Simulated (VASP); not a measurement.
A run of VASP 6.6.1:

INCAR

```
PREC     = Accurate       # precision mode
ENCUT    = 520            # plane-wave cutoff, eV
EDIFF    = 1E-8           # SCF threshold, eV
ISMEAR   = -1             # smearing method
SIGMA    = 0.02           # smearing width, eV
LREAL    = Auto         
LASPH    = T              # aspherical terms in the spheres
NELM     = 60             # most SCF steps
ALGO     = Normal         # electronic algorithm
ISIF     = 2              # what is computed and relaxed
LWAVE    = F              # write WAVECAR
LCHARG   = F              # write CHGCAR
GGA      = PE             # functional
LEFG     = T            
NBANDS   = 46             # bands
```

KPOINTS

```
Automatic mesh
0
Gamma
  10 10 2
```

File POSCAR:

```
SiC
1.0
    3.0790000000      0.0000000000      0.0000000000
   -1.5395000000      2.6664922183      0.0000000000
    0.0000000000      0.0000000000     20.1460000000
Si C
8 8
Direct
    0.3333333333      0.6666666667      0.2500000000
    0.6666666667      0.3333333333      0.7500000000
    0.3333333333      0.6666666667      0.6250000000
    0.6666666667      0.3333333333      0.1250000000
    0.0000000000      0.0000000000      0.0000000000
    0.0000000000      0.0000000000      0.5000000000
    0.3333333333      0.6666666667      0.8750000000
    0.6666666667      0.3333333333      0.3750000000
    0.3333333333      0.6666666667      0.9690000000
    0.6666666667      0.3333333333      0.4690000000
    0.0000000000      0.0000000000      0.0940000000
    0.0000000000      0.0000000000      0.5940000000
    0.3333333333      0.6666666667      0.3440000000
    0.6666666667      0.3333333333      0.8440000000
    0.3333333333      0.6666666667      0.7190000000
    0.6666666667      0.3333333333      0.2190000000
```

Potentials or basis: VASP PAW PBE potentials, release 64 (Si, C).

The run is started by

```sh
$ cat potpaw_PBE.64/Si/POTCAR potpaw_PBE.64/C/POTCAR > POTCAR
$ mpirun -np 1 vasp_std > vasp.out
```

Hardware: 1 thread of Intel Xeon 6975P-C, on a shared host.

Q: How long does it take, and how much memory?

A: Wall time 5.2 min on 1 thread of Intel Xeon 6975P-C, on a shared host, peak memory 0.34 GiB. Counts: scf iterations 18, k points 28.
